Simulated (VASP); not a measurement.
# Co3Sn2S2 (R-3m) in VASP: single point with LDA

Aim: the single point of Co3Sn2S2 with LDA.

Program: VASP 6.6.1. These are calculated values, not measurements. Logs are shortened: lines on timing, memory, paths and dates and some standing lists are left out, and cuts for length are marked.

### 1 The cell of the first run

It takes space group R-3m (No. 166, trigonal). The conventional cell has a = 5.244 Å, b = 5.244 Å, c = 12.851 Å, α = 90.00°, β = 90.00°, γ = 120.00°. Co (site symmetry 2/m) has 2 S at 2.12 Å and 4 Co at 2.62 Å and 4 Sn at 2.62 Å within 2.8 Å. Sn (site symmetry -3m) has 6 Co at 2.62 Å and 8 S at 2.80 to 3.37 Å within 3.5 Å. Within 3.8 Å of Sn (site symmetry -3m) lie 6 Co at 2.62 Å and 8 S at 3.10 to 3.62 Å and 6 Sn at 3.71 Å. S (site symmetry 3m) has 3 Co at 2.12 Å and 1 Sn at 2.80 Å within 2.9 Å.

### 2 Single point, LDA

INCAR

```
PREC = Accurate
ENCUT = 520
EDIFF = 1E-6
ISMEAR = 0
SIGMA = 0.05
LREAL = False
LASPH = True
NELM = 100
ALGO = Normal
ISIF = 2
LWAVE = False
LCHARG = False
NBANDS = 42
```

KPOINTS

```
Automatic mesh
0
Gamma
  8 8 8
```

POSCAR

```
Co3Sn2S2
1.0
    2.6219563925      1.5137872290      4.2835736006
   -2.6219563925      1.5137872290      4.2835736006
    0.0000000000     -3.0275744580      4.2835736006
Co Sn S
3 2 2
Direct
    0.0000000000      0.0000000000      0.5000000000
    0.5000000000      0.0000000000      0.0000000000
    0.0000000000      0.5000000000      0.0000000000
    0.5000000000      0.5000000000      0.5000000000
    0.0000000000      0.0000000000      0.0000000000
    0.2819580892      0.2819580892      0.2819580892
    0.7180419108      0.7180419108      0.7180419108
```

Potentials or basis: VASP PAW LDA potentials, release 64 (Co, Sn_d, S).

On the command line:

```bash
$ cat potpaw_LDA.64/Co/POTCAR potpaw_LDA.64/Sn_d/POTCAR potpaw_LDA.64/S/POTCAR > POTCAR
$ mpirun -np 1 vasp_std > vasp.out
```

OUTCAR:

```text
PREC = Accurate
   ENCUT = 520
   EDIFF = 1E-6
   ISMEAR = 0
   LREAL = False
   LASPH = True
   NELM = 100
   ISIF = 2

 ion  position               nearest neighbor table
   1  0.000  0.000  0.500-   6 2.12   7 2.12   2 2.62   3 2.62   3 2.62   2 2.62   4 2.62   4 2.62
                             5 2.62   5 2.62
   2  0.500  0.000  0.000-   6 2.12   7 2.12   1 2.62   4 2.62   4 2.62   1 2.62   3 2.62   3 2.62
                             5 2.62   5 2.62
   3  0.000  0.500  0.000-   6 2.12   7 2.12   1 2.62   4 2.62   1 2.62   4 2.62   2 2.62   2 2.62
                             5 2.62   5 2.62
   4  0.500  0.500  0.500-   2 2.62   3 2.62   2 2.62   3 2.62   1 2.62   1 2.62   6 2.80   7 2.80
                             5 3.71   5 3.71   5 3.71   5 3.71   5 3.71   5 3.71
   5  0.000  0.000  0.000-   1 2.62   1 2.62   3 2.62   2 2.62   3 2.62   2 2.62   7 3.10   6 3.10
                             7 3.10   6 3.10   7 3.10   6 3.10   4 3.71   4 3.71   4 3.71   4 3.71
   6  0.282  0.282  0.282-   1 2.12   2 2.12   3 2.12   4 2.80   5 3.10   5 3.10   5 3.10
   7  0.718  0.718  0.718-   1 2.12   2 2.12   3 2.12   4 2.80   5 3.10   5 3.10   5 3.10

  LATTYP: Found a trigonal (rhomboedric) cell.
 ALAT       =     5.2454942466
 COS(alpha) =     0.5003014441

  Lattice vectors:

 A1 = (   2.6219563925,   1.5137872290,   4.2835736006)
 A2 = (  -2.6219563925,   1.5137872290,   4.2835736006)
 A3 = (   0.0000000000,  -3.0275744580,   4.2835736006)

Analysis of symmetry for initial positions (statically):
=====================================================================
 Subroutine PRICEL returns:
 Original cell was already a primitive cell.

 Routine SETGRP: Setting up the symmetry group for a
 trigonal (rhombohedral) supercell.

 Subroutine GETGRP returns: Found 12 space group operations
 (whereof 12 operations were pure point group operations)
 out of a pool of 12 trial point group operations.

The static configuration has the point symmetry D_3d.

Analysis of symmetry for dynamics (positions and initial velocities):
=====================================================================
 Subroutine PRICEL returns:
 Original cell was already a primitive cell.

 Routine SETGRP: Setting up the symmetry group for a
 trigonal (rhombohedral) supercell.

 Subroutine GETGRP returns: Found 12 space group operations
 (whereof 12 operations were pure point group operations)
 out of a pool of 12 trial point group operations.

The dynamic configuration has the point symmetry D_3d.

 Subroutine INISYM returns: Found 12 space group operations
 (whereof 12 operations are pure point group operations),
 and found     1 'primitive' translations

[... 108 lines left out ...]
   IBRION =     -1    ionic relax: 0-MD 1-quasi-New 2-CG
   NFREE  =      0    steps in history (QN), initial steepest desc. (CG)
   ISIF   =      2    stress and relaxation
   ISYM   =      2    0-nonsym 1-usesym 2-fastsym
   POTIM  = 0.5000    time-step for ionic-motion
   TEBEG  =    0.0;   TEEND  =   0.0 temperature during run
   PSTRESS=    0.0 pullay stress
   NELECT =      67.0000    total number of electrons
   NUPDOWN=      -1.0000    fix difference up-down
   EMIN   =  10.00;   EMAX   =-10.00  energy-range for DOS
   EFERMI =   0.00;   METHOD = LEGACY
   ISMEAR =     0;   SIGMA  =   0.05  broadening in eV -4-tet -1-fermi 0-gaus
   EFERMI_NEDOS =   21; number of points for ismear=-14 and -15
   IALGO  =     38    algorithm
   IMIX   =      4    mixing-type and parameters
     AMIX     =   0.40;   BMIX     =  1.00
     AMIX_MAG =   1.60;   BMIX_MAG =  1.00
  volume/ion in A,a.u.               =      14.57        98.34
  Fermi-wavevector in a.u.,A,eV,Ry     =   1.423040  2.689156 27.552388  2.025043
  Thomas-Fermi vector in A             =   2.543680
   LORBIT       =      0    0 simple, 1 ext, 2 COOP (PROOUT), +10 PAW based schemes
   GGA     = CA    functional components
   LHFCALC =     F    Hartree Fock is set to
   AEXX    =    0.0000 exact exchange contribution
   IVDW    =     0    specifies the selected vdW correction
   LEPSILON=     F    determine dielectric tensor
   LRPA    =     F    only Hartree local field effects (RPA)
 non-spin polarized calculation
 Gauss-broadening in eV      SIGMA  =   0.05
  energy-cutoff  :      520.00
  volume of cell :      102.01
 maximum number of plane-waves:      2778
   NGX = 19   NGY = 19   NGZ = 19

 number of electron      67.0000011 magnetization

 Free energy of the ion-electron system (eV)
  ---------------------------------------------------
  ext. energy  EPLUGINS =         0.00000000
  ---------------------------------------------------
  free energy    TOTEN  =       -46.22510452 eV

  energy without entropy =      -46.21593166  energy(sigma->0) =      -46.22051809

 E-fermi :  10.4694     XC(G=0): -12.3657

 val. band max:       10.4690512746   @ k =  -0.2500  -0.3750   0.1250
 cond. band min:      10.4742935816   @ k =   0.5000   0.1250   0.1250
 fundamental gap:      0.0052423070
 Fermi energy:        10.4693717362

 k-point     1 :       0.0000    0.0000    0.0000
  band No.  band energies     occupation
      1     -11.1938      2.00000
      2     -11.1938      2.00000
      3     -11.1614      2.00000
      4     -11.1271      2.00000
      5     -11.1271      2.00000
      6     -11.0663      2.00000
[... 1069 lines left out ...]
     41      14.5609      0.00000
     42      16.1148      0.00000

 [... further k-points ...]
[... 5 lines left out ...]
  --------------------------------------------------------------------------------------
  -------------------------------------------------------------------------------------
  Total       -0.1689379     -0.1689379      0.0535916      0.0000000     -0.0000000     -0.0000000
  in kB       -2.6533221     -2.6533221      0.8417044      0.0000000     -0.0000000     -0.0000000
  external PRESSURE =      -1.4883133 kB  Pullay stress =       0.0000000 kB

 VOLUME and BASIS-vectors are now :
 -----------------------------------------------------------------------------
  energy-cutoff  :      520.00
  volume of cell :      102.01
      direct lattice vectors                 reciprocal lattice vectors
     2.621956393  1.513787229  4.283573601     0.190697298  0.110099136  0.077816647
    -2.621956393  1.513787229  4.283573601    -0.190697298  0.110099136  0.077816647
     0.000000000 -3.027574458  4.283573601     0.000000000 -0.220198273  0.077816647

 POSITION                                       TOTAL-FORCE (eV/Angst)
 -----------------------------------------------------------------------------------
      0.00000     -1.51379      2.14179        -0.000000     -0.000000      0.000000
      1.31098      0.75689      2.14179         0.000000     -0.000000      0.000000
     -1.31098      0.75689      2.14179        -0.000000     -0.000000      0.000000
      0.00000      0.00000      6.42536         0.000000     -0.000000      0.000000
      0.00000      0.00000      0.00000         0.000000     -0.000000      0.000000
      0.00000      0.00000      3.62336         0.000000      0.000000      0.004089
      0.00000      0.00000      9.22736         0.000000      0.000000     -0.004089
 -----------------------------------------------------------------------------------
    total drift:                               -0.000000      0.000000     -0.000000

  FREE ENERGIE OF THE ION-ELECTRON SYSTEM (eV)
  ---------------------------------------------------
  free  energy   TOTEN  =       -46.2251045187 eV

  energy  without entropy=      -46.2159316636  energy(sigma->0) =      -46.22051809
```

OSZICAR:

```text
N       E                     dE             d eps       ncg     rms          rms(c)
DAV:   1     0.673675678342E+03    0.67368E+03   -0.29872E+04  5526   0.232E+03
DAV:   2     0.596229704017E+02   -0.61405E+03   -0.59251E+03  5460   0.571E+02
DAV:   3    -0.421227442340E+02   -0.10175E+03   -0.97648E+02  5850   0.217E+02
DAV:   4    -0.491372263195E+02   -0.70145E+01   -0.68608E+01  6494   0.582E+01
DAV:   5    -0.493922616325E+02   -0.25504E+00   -0.25433E+00  7170   0.107E+01    0.233E+01
DAV:   6    -0.526598668543E+02   -0.32676E+01   -0.41475E+01  6188   0.759E+01    0.223E+01
DAV:   7    -0.463272365357E+02    0.63326E+01   -0.22615E+01  6202   0.665E+01    0.813E+00
DAV:   8    -0.462995857660E+02    0.27651E-01   -0.28395E+00  6028   0.848E+00    0.292E+00
DAV:   9    -0.462288775184E+02    0.70708E-01   -0.29375E-01  7162   0.605E+00    0.949E-01
DAV:  10    -0.462270531580E+02    0.18244E-02   -0.37595E-02  6390   0.120E+00    0.602E-01
DAV:  11    -0.462251034352E+02    0.19497E-02   -0.56688E-03  8346   0.716E-01    0.207E-01
DAV:  12    -0.462251099455E+02   -0.65102E-05   -0.10985E-03  6588   0.240E-01    0.955E-02
DAV:  13    -0.462251097711E+02    0.17437E-06   -0.48890E-05  7426   0.598E-02    0.555E-02
DAV:  14    -0.462251068567E+02    0.29143E-05   -0.25230E-05  7296   0.523E-02    0.187E-02
DAV:  15    -0.462251046189E+02    0.22379E-05   -0.56312E-06  6280   0.291E-02    0.825E-03
DAV:  16    -0.462251045187E+02    0.10016E-06   -0.12994E-06  3272   0.707E-03
   1 F= -.46225105E+02 E0= -.46220518E+02  d E =-.917286E-02
```

Wall time 7.3 min (1 thread of Intel Xeon 8259CL, shared host); peak memory 0.37 GiB.

Results:

| Quantity | Value |
| --- | --- |
| Free energy | -46.2251 eV |
| Pressure | -0.1 GPa |
| Largest force | 0.004 eV/Å |
| Band gap on the k mesh | zero (an odd number of electrons rules out a gap without spin polarisation) |

Forces in eV/Å, atoms in the order of the input:
```
Co   0.000  0.000  0.000
Co   0.000  0.000  0.000
Co   0.000  0.000  0.000
Sn   0.000  0.000  0.000
Sn   0.000  0.000  0.000
S    0.000  0.000  0.004
S    0.000  0.000 -0.004
```

Caveat: spin-orbit coupling is left out, which moves the levels of the heavy elements; the run has no spin polarisation. With open d or f shells a metallic result of LDA can be an artefact of self-interaction; +U or a hybrid may open a gap.
